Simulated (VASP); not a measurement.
# MgS (I4/mmm) in VASP: a series of runs

Runs on MgS. Level: LDA. Tasks: single point.

Program: VASP 6.6.1. These are calculated values, not measurements. Logs are shortened: lines on timing, memory, paths and dates and some standing lists are left out, and cuts for length are marked.

### 1 The cell of the first run

It takes space group I4/mmm (No. 139, tetragonal). Conventional cell: a = 3.591 Å, b = 3.591 Å, c = 5.161 Å, α = 90.00°, β = 90.00°, γ = 90.00°. Within 3.4 Å of Mg (site symmetry 4/mmm) lie 6 S at 2.54 to 2.58 Å. Within 3.4 Å of S (site symmetry 4/mmm) lie 6 Mg at 2.54 to 2.58 Å.

### 2 Single point, LDA (strained cell)

Input file INCAR:

```
SYSTEM = MgS
ALGO = Normal ; EDIFF = 1E-6
ENCUT = 600 ; GGA = CA
GGA_COMPAT = .False. ; ISIF = 2
ISMEAR = 0 ; LASPH = .True.
LCHARG = .True. ; LELF = .True.
LREAL = .False. ; LVHAR = .True.
LWAVE = .False. ; NBANDS = 11
NELM = 120 ; PREC = Accurate
SIGMA = 0.02
```

Input file KPOINTS:

```
k-points
0
Gamma
  6 6 6
  0 0 0
```

Input file POSCAR:

```
MgS
1.0
    0.0000000000      2.5392929386      2.5803320164
    2.5392929386      0.0000000000      2.5803320164
    2.5392929386      2.5392929386      0.0000000000
Mg S
1 1
Direct
    0.0000000000      0.0000000000      0.0000000000
    0.5000000000      0.5000000000      0.5000000000
```

Potentials or basis: VASP PAW LDA potentials, release 64 (Mg, S).

Command:

```bash
cat potpaw_LDA.64/Mg/POTCAR potpaw_LDA.64/S/POTCAR > POTCAR
mpirun -np 1 vasp_std > vasp.out
```

OUTCAR:

```text
SYSTEM = MgS
   EDIFF = 1E-6
   ENCUT = 600
   GGA = CA
   ISIF = 2
   ISMEAR = 0
   LASPH = .True.
   LREAL = .False.
   NELM = 120
   PREC = Accurate

 ion  position               nearest neighbor table
   1  0.000  0.000  0.000-   2 2.54   2 2.54   2 2.54   2 2.54   2 2.58   2 2.58
   2  0.500  0.500  0.500-   1 2.54   1 2.54   1 2.54   1 2.54   1 2.58   1 2.58

  LATTYP: Found a body centered tetragonal cell.
 ALAT       =     3.5911025126
 C/A-ratio  =     1.4370695391

  Lattice vectors:

 A1 = (  -2.5392929386,   0.0000000000,   2.5803320164)
 A2 = (   2.5392929386,   0.0000000000,   2.5803320164)
 A3 = (   0.0000000000,   2.5392929386,  -2.5803320164)

Analysis of symmetry for initial positions (statically):
=====================================================================
 Subroutine PRICEL returns:
 Original cell was already a primitive cell.

 Routine SETGRP: Setting up the symmetry group for a
 body centered tetragonal supercell.

 Subroutine GETGRP returns: Found 16 space group operations
 (whereof 16 operations were pure point group operations)
 out of a pool of 16 trial point group operations.

The static configuration has the point symmetry D_4h.

Analysis of symmetry for dynamics (positions and initial velocities):
=====================================================================
 Subroutine PRICEL returns:
 Original cell was already a primitive cell.

 Routine SETGRP: Setting up the symmetry group for a
 body centered tetragonal supercell.

 Subroutine GETGRP returns: Found 16 space group operations
 (whereof 16 operations were pure point group operations)
 out of a pool of 16 trial point group operations.

The dynamic configuration has the point symmetry D_4h.

 Subroutine INISYM returns: Found 16 space group operations
 (whereof 16 operations are pure point group operations),
 and found     1 'primitive' translations

----------------------------------------------------------------------------------------

                                     Primitive cell

  volume of cell :      33.2760

  direct lattice vectors                    reciprocal lattice vectors
     0.000000000  2.539292939  2.580332016    -0.196905206  0.196905206  0.193773513
     2.539292939  0.000000000  2.580332016     0.196905206 -0.196905206  0.193773513
     2.539292939  2.539292939  0.000000000     0.196905206  0.196905206 -0.193773513

  length of vectors
     3.620237830  3.620237830  3.591102513     0.339251374  0.339251374  0.339251374

  position of ions in fractional coordinates (direct lattice)
     0.000000000  0.000000000  0.000000000
     0.500000000  0.500000000  0.500000000

  ion indices of the primitive-cell ions
   primitive index   ion index
                 1           1
                 2           2

----------------------------------------------------------------------------------------

 KPOINTS: k-points

Automatic generation of k-mesh.
 Grid dimensions read from file:
 generate k-points for:    6    6    6

 Generating k-lattice:

  Cartesian coordinates                     Fractional coordinates (reciprocal lattice)
    -0.032817534  0.032817534  0.032295586     0.166666667  0.000000000  0.000000000
     0.032817534 -0.032817534  0.032295586     0.000000000  0.166666667  0.000000000
     0.032817534  0.032817534 -0.032295586     0.000000000  0.000000000  0.166666667

  Length of vectors
     0.056541896  0.056541896  0.056541896

  Shift w.r.t. Gamma in fractional coordinates (k-lattice)
     0.000000000  0.000000000  0.000000000

 Subroutine IBZKPT returns following result:
 ===========================================

 Found     30 irreducible k-points:

 Following reciprocal coordinates:
            Coordinates               Weight
  0.000000  0.000000  0.000000      1.000000
  0.166667 -0.000000  0.000000      8.000000
  0.333333 -0.000000  0.000000      8.000000
  0.500000 -0.000000  0.000000      4.000000
  0.166667  0.166667  0.000000      2.000000
  0.333333  0.166667  0.000000      8.000000
[... 16 lines left out ...]
  0.333333  0.000000  0.333333      4.000000
  0.500000 -0.000000  0.333333     16.000000
 [... further k-points ...]
   k-points           NKPTS =     30   k-points in BZ     NKDIM =     30   number of bands    NBANDS=     11
   number of dos      NEDOS =    301   number of ions     NIONS =      2
   total plane-waves  NPLWV =  27000
   dimension x,y,z NGX =    30 NGY =   30 NGZ =   30
   dimension x,y,z NGXF=    60 NGYF=   60 NGZF=   60
   ions per type =               1   1
   NGX,Y,Z   is equivalent  to a cutoff of  13.78, 13.78, 13.89 a.u.
   NGXF,Y,Z  is equivalent  to a cutoff of  27.55, 27.55, 27.78 a.u.
 SYSTEM =  MgS
   PREC   = accura    normal or accurate (medium, high low for compatibility)
   ISTART =      0    job   : 0-new  1-cont  2-samecut
   ICHARG =      2    charge: 1-file 2-atom 10-const
   ISPIN  =      1    spin polarized calculation?
   LNONCOLLINEAR =      F non collinear calculations
   LSORBIT =      F    spin-orbit coupling
   LASPH  =      T    aspherical Exc in radial PAW
   ENCUT  =  600.0 eV  44.10 Ry    6.64 a.u.   7.23  7.23  7.17*2*pi/ulx,y,z
   NELM   =    120;   NELMIN=  2; NELMDL= -5     # of ELM steps
   EDIFF  = 0.1E-05   stopping-criterion for ELM
   LREAL  =      F    real-space projection
   EDIFFG = 0.1E-04   stopping-criterion for IOM
   NSW    =      0    number of steps for IOM
   IBRION =     -1    ionic relax: 0-MD 1-quasi-New 2-CG
   NFREE  =      0    steps in history (QN), initial steepest desc. (CG)
   ISIF   =      2    stress and relaxation
   ISYM   =      2    0-nonsym 1-usesym 2-fastsym
   POTIM  = 0.5000    time-step for ionic-motion
   TEBEG  =    0.0;   TEEND  =   0.0 temperature during run
   PSTRESS=    0.0 pullay stress
   NELECT =       8.0000    total number of electrons
   NUPDOWN=      -1.0000    fix difference up-down
   EMIN   =  10.00;   EMAX   =-10.00  energy-range for DOS
   EFERMI =   0.00;   METHOD = LEGACY
   ISMEAR =     0;   SIGMA  =   0.02  broadening in eV -4-tet -1-fermi 0-gaus
   EFERMI_NEDOS =   21; number of points for ismear=-14 and -15
   IALGO  =     38    algorithm
   IMIX   =      4    mixing-type and parameters
     AMIX     =   0.40;   BMIX     =  1.00
     AMIX_MAG =   1.60;   BMIX_MAG =  1.00
  volume/ion in A,a.u.               =      16.64       112.28
  Fermi-wavevector in a.u.,A,eV,Ry     =   1.017953  1.923652 14.098744  1.036228
  Thomas-Fermi vector in A             =   2.151383
   LORBIT       =      0    0 simple, 1 ext, 2 COOP (PROOUT), +10 PAW based schemes
   GGA     = CA    functional components
   LHFCALC =     F    Hartree Fock is set to
   AEXX    =    0.0000 exact exchange contribution
   IVDW    =     0    specifies the selected vdW correction
   LEPSILON=     F    determine dielectric tensor
   LRPA    =     F    only Hartree local field effects (RPA)
 non-spin polarized calculation
 Gauss-broadening in eV      SIGMA  =   0.02
  energy-cutoff  :      600.00
  volume of cell :       33.28
 maximum number of plane-waves:      1123
 NGX is ok and might be reduce to    30

 number of electron       8.0000001 magnetization

 Free energy of the ion-electron system (eV)
  ---------------------------------------------------
  ext. energy  EPLUGINS =         0.00000000
  ---------------------------------------------------
  free energy    TOTEN  =        -9.58666103 eV

  energy without entropy =       -9.58666103  energy(sigma->0) =       -9.58666103

 E-fermi :   4.2368     XC(G=0): -10.2225

 val. band max:        4.1554206986   @ k =   0.0000   0.0000   0.0000
 cond. band min:       6.7558108084   @ k =   0.5000   0.0000   0.5000
 fundamental gap:      2.6003901099
 Fermi energy:         4.2368031836

 k-point     1 :       0.0000    0.0000    0.0000
  band No.  band energies     occupation
      1      -8.8690      2.00000
      2       4.0865      2.00000
      3       4.0865      2.00000
      4       4.1554      2.00000
      5       8.0615      0.00000
      6      11.7888      0.00000
      7      11.9614      0.00000
      8      11.9614      0.00000
      9      14.3136      0.00000
     10      14.5459      0.00000
     11      16.5942      0.00000

 k-point     2 :       0.1667   -0.0000    0.0000
  band No.  band energies     occupation
      1      -8.5761      2.00000
      2       2.3732      2.00000
      3       3.9096      2.00000
      4       3.9261      2.00000
      5       9.0896      0.00000
      6      11.7289      0.00000
      7      12.1281      0.00000
      8      12.2951      0.00000
      9      13.6632      0.00000
     10      13.7766      0.00000
     11      16.6723      0.00000

 k-point     3 :       0.3333   -0.0000    0.0000
  band No.  band energies     occupation
      1      -7.8566      2.00000
      2      -0.0165      2.00000
      3       3.5733      2.00000
      4       3.6059      2.00000
      5       8.8337      0.00000
      6      11.2607      0.00000
      7      11.4502      0.00000
      8      13.7895      0.00000
      9      15.6379      0.00000
     10      15.6443      0.00000
     11      15.7478      0.00000
[... 267 lines left out ...]
 k-point    23 :       0.3333    0.0000    0.3333
  band No.  band energies     occupation
      1      -7.5339      2.00000
      2       0.4517      2.00000
      3       2.5426      2.00000
      4       2.6756      2.00000
      5       7.9289      0.00000
      6       8.7481      0.00000
      7      14.1705      0.00000
      8      15.5098      0.00000
      9      15.7811      0.00000
     10      16.1274      0.00000
     11      21.2651      0.00000

 k-point    24 :       0.5000   -0.0000    0.3333
  band No.  band energies     occupation
      1      -7.0687      2.00000
      2      -0.1341      2.00000
      3       1.5576      2.00000
      4       2.4909      2.00000
      5       7.6712      0.00000
      6       9.5381      0.00000
      7      14.2928      0.00000
      8      14.5114      0.00000
      9      17.2557      0.00000
     10      19.0051      0.00000
     11      20.3696      0.00000

 [... further k-points ...]

------------------------ aborting loop because EDIFF is reached ----------------------------------------

  FORCE on cell =-STRESS in cart. coord.  units (eV):
  Direction    XX          YY          ZZ          XY          YZ          ZX
  --------------------------------------------------------------------------------------
  -------------------------------------------------------------------------------------
  Total        0.2824191      0.2824191     -0.1414850      0.0000000      0.0000000     -0.0000000
  in kB       13.5979490     13.5979490     -6.8122364      0.0000000      0.0000000     -0.0000000
  external PRESSURE =       6.7945539 kB  Pullay stress =       0.0000000 kB

 VOLUME and BASIS-vectors are now :
 -----------------------------------------------------------------------------
  energy-cutoff  :      600.00
  volume of cell :       33.28
      direct lattice vectors                 reciprocal lattice vectors
     0.000000000  2.539292939  2.580332016    -0.196905206  0.196905206  0.193773513
     2.539292939  0.000000000  2.580332016     0.196905206 -0.196905206  0.193773513
     2.539292939  2.539292939  0.000000000     0.196905206  0.196905206 -0.193773513

 POSITION                                       TOTAL-FORCE (eV/Angst)
 -----------------------------------------------------------------------------------
      0.00000      0.00000      0.00000         0.000000      0.000000      0.000000
      2.53929      2.53929      2.58033        -0.000000     -0.000000      0.000000
 -----------------------------------------------------------------------------------
    total drift:                               -0.000000     -0.000000      0.000000

  FREE ENERGIE OF THE ION-ELECTRON SYSTEM (eV)
  ---------------------------------------------------
  free  energy   TOTEN  =        -9.5866610252 eV

  energy  without entropy=       -9.5866610251  energy(sigma->0) =       -9.58666103
```

It took 13 s on 1 thread of Intel Xeon 8481C, shared host; peak memory 0.15 GiB.

What came out:

```
Free energy            : -9.5867 eV
Pressure               : 0.7 GPa
Band gap on the k mesh : 2.60 eV (least direct gap 3.91 eV)
```

Caveat: the cell differs from its parent crystal (strained cell). A k mesh can miss the band edges.

### 3 Single point, LDA (strained cell)

Input file INCAR:

```
SYSTEM = MgS
PREC = Accurate ; ENCUT = 600
EDIFF = 1E-6 ; ISMEAR = 0
SIGMA = 0.02 ; LREAL = .FALSE.
LASPH = .TRUE. ; NELM = 120
ALGO = Normal ; ISIF = 2
LWAVE = .FALSE. ; LCHARG = .TRUE.
GGA = CA ; LELF = .TRUE.
LVHAR = .TRUE. ; NBANDS = 11
GGA_COMPAT = .FALSE.
```

Input file KPOINTS:

```
Automatic mesh
0
G
  6 6 6
  0 0 0
```

Input file POSCAR:

```
MgS
1.0
    0.0000000000      2.5392929386      2.5785876537
    2.5392929386      0.0000000000      2.5785876537
    2.5392929386      2.5392929386      0.0000000000
Mg S
1 1
Direct
    0.0000000000      0.0000000000      0.0000000000
    0.5000000000      0.5000000000      0.5000000000
```

Potentials or basis: VASP PAW LDA potentials, release 64 (Mg, S).

Command:

```bash
cat potpaw_LDA.64/Mg/POTCAR potpaw_LDA.64/S/POTCAR > POTCAR
mpirun -np 1 vasp_std > vasp.out
```

It used 14 s of CPU time on 1 thread of Intel(R) Xeon(R) Processor (Emerald Rapids), on a shared host.

The run converged. Its results:

```
Free energy            : -9.5867 eV
Pressure               : 0.7 GPa
Band gap on the k mesh : 2.60 eV (least direct gap 3.91 eV)
```

Stress tensor (GPa, compression positive):
```
 1.39  0.00  0.00
 0.00  1.39  0.00
 0.00  0.00 -0.57
```

Levels at points of the mesh, in eV from the valence-band top:
| k point | band 1 | band 2 | band 3 | band 4 | band 5 | band 6 | band 7 | band 8 | band 9 |
| --- | --- | --- | --- | --- | --- | --- | --- | --- | --- |
| (0.00, 0.00, 0.00) | -13.03 | -0.07 | -0.07 | 0.00 | 3.91 | 7.64 | 7.80 | 7.80 | 10.17 |
| (0.50, 0.00, 0.00) | -11.54 | -5.27 | -0.73 | -0.68 | 4.41 | 6.68 | 6.85 | 10.42 | 12.23 |
| (0.50, 0.50, 0.00) | -11.16 | -4.62 | -1.84 | -1.84 | 2.70 | 4.06 | 12.21 | 12.85 | 13.71 |
| (0.50, 0.00, 0.50) | -11.09 | -4.60 | -1.98 | -1.84 | 2.60 | 4.00 | 12.37 | 12.88 | 13.38 |

Caveat: the cell differs from its parent crystal (strained cell).

(Continued in part 2 of 2.)
